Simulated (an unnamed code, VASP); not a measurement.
# AlN: VASP beside the unnamed code

```xyz
2
Lattice="0.0000 2.1710 2.1710 2.1710 0.0000 2.1710 2.1710 2.1710 0.0000" Properties=species:S:1:pos:R:3 pbc="T T T"
Al    0.0000    0.0000    0.0000
N     1.0855    1.0855    1.0855
```

Alike in both runs: task single point; functional LDA; k mesh 8 × 8 × 8; no spin polarisation.

|  | VASP | unnamed code |
| --- | --- | --- |
| version | VASP 6.6.1 | unnamed code |
| potentials or method | VASP PAW LDA potentials, release 64 (Al, N), cutoff 600 eV | scalar-relativistic, plane waves, PAW |
| occupations | gaussian, width 0.01 eV | fixed |
| valence electrons in the cell | 8 | 8 |

VASP gave:

- gap on the k mesh at the Fermi level (eV): 3.23
- least direct gap on the mesh (eV): 4.39

What did the unnamed code give for the same quantities?

gap on the k mesh at the Fermi level (eV): 3.25; least direct gap on the mesh (eV): 4.39.

LDA's correlation is that of Perdew and Zunger in VASP and of Perdew and Wang (1992) in the unnamed code.

Cost of the runs:

- unnamed code: 0.49 s of wall time on 4 threads of an AMD EPYC 7R43 (Zen 3), started by `dft run input.yaml --threads 4 --pin off --max-ram 10240MiB --backend cpu --events-out ev --progress --plain --runs-dir out`.

Each time is that of a single run on a shared host, so it is rough. A run may also have computed things that aren't shown. The unnamed code was a development build. These times show the scale of the cost.
